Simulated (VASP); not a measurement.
A run of VASP 6.6.1:

The input INCAR:

```
ALGO = Normal ; EDIFF = 1E-6
ENCUT = 500 ; GGA = PE
GGA_COMPAT = F ; ISIF = 2
ISMEAR = 0 ; LASPH = T
LCHARG = F ; LREAL = F
LWAVE = F ; NBANDS = 50
NELM = 120 ; PREC = Accurate
SIGMA = 0.2
```

The input KPOINTS:

```
k-points
0
Gamma
  3 3 3
```

Contents of POSCAR:

```
SnGe3Te4
1.0
    6.6542151182      0.0000000000      0.0000000000
    0.0000000000      6.6542151182      0.0000000000
    0.0000000000      0.0000000000      6.6542151182
Sn Ge Te
1 3 4
Direct
    0.5000000000      0.5000000000      0.5000000000
    0.0000000000      0.5000000000      0.5000000000
    0.5000000000      0.0000000000      0.5000000000
    0.5000000000      0.5000000000      0.0000000000
    0.2270041084      0.2270041084      0.2270041084
    0.2270041084      0.7729958916      0.7729958916
    0.7729958916      0.7729958916      0.2270041084
    0.7729958916      0.2270041084      0.7729958916
```

Potentials or basis: VASP PAW PBE potentials, release 64 (Sn_d, Ge_d, Te).

The run is started by

```bash
$ cat potpaw_PBE.64/Sn_d/POTCAR potpaw_PBE.64/Ge_d/POTCAR potpaw_PBE.64/Te/POTCAR > POTCAR
$ mpirun -np 1 vasp_std > vasp.out
```

Hardware: 1 thread of Intel Xeon 8481C, on a shared host.

Problem. How long does it take, and how much memory?

Solution. It took 2.1 min on 1 thread of Intel Xeon 8481C, with other jobs on the host, peak memory 0.36 GiB. Counts: scf iterations 14, k points 4.
